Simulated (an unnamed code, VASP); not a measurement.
One calculation of CuO, two programs

```
Cu O
1.0
     2.63683    0.00000    0.00000
     0.00000    2.63683    0.00000
     0.00000    0.00000    2.63683
Cu O
1 1
Direct
  0.00000 0.00000 0.00000
  0.50000 0.50000 0.50000
```

Alike in both runs: functional PBE; k mesh 12 × 12 × 12; occupations fermi-dirac, width 0.08 eV; no spin polarisation.

The unnamed code relaxed the structure, and its values are those at the end. VASP's run is a single point on that final structure, the one shown.

```csv
,VASP,unnamed code
version,VASP 6.6.1,unnamed code
potentials or method,"VASP PAW PBE potentials, release 64 (Cu, O)","PAW with the unnamed code's default frozen-core files, scalar-relativistic"
plane-wave cutoff (eV),520,420
valence electrons in the cell,17,25
```

The unnamed code gave:

* pressure (GPa): 0.0

Q: Estimate VASP's values.

A: Pressure (GPa): 0.1.

The functional is the same, so the differences come from potentials, cutoffs and numerics. VASP's potentials hold 17 valence electrons a cell and the unnamed code's 25, so a difference there can come from the potentials and not from the codes.

Cost of the runs:

|  | unnamed code | VASP |
| --- | --- | --- |
| wall time | 11 s | not given |
| run on | 1 thread | 1 core |
| processor | Arm Neoverse V2 | Intel Xeon 6975P-C (Granite Rapids) |
| launch command | `dft run input.yaml --threads 1 --pin off --max-ram 2048MiB --backend cpu --events-out ev --progress --plain --runs-dir out` | `mpirun -np 1 vasp_std > vasp.out` |

Each time is that of a single run on a host shared with other jobs, which can slow it. The unnamed code's time covers its whole relaxation, of 8 steps. The unnamed code was a development build.
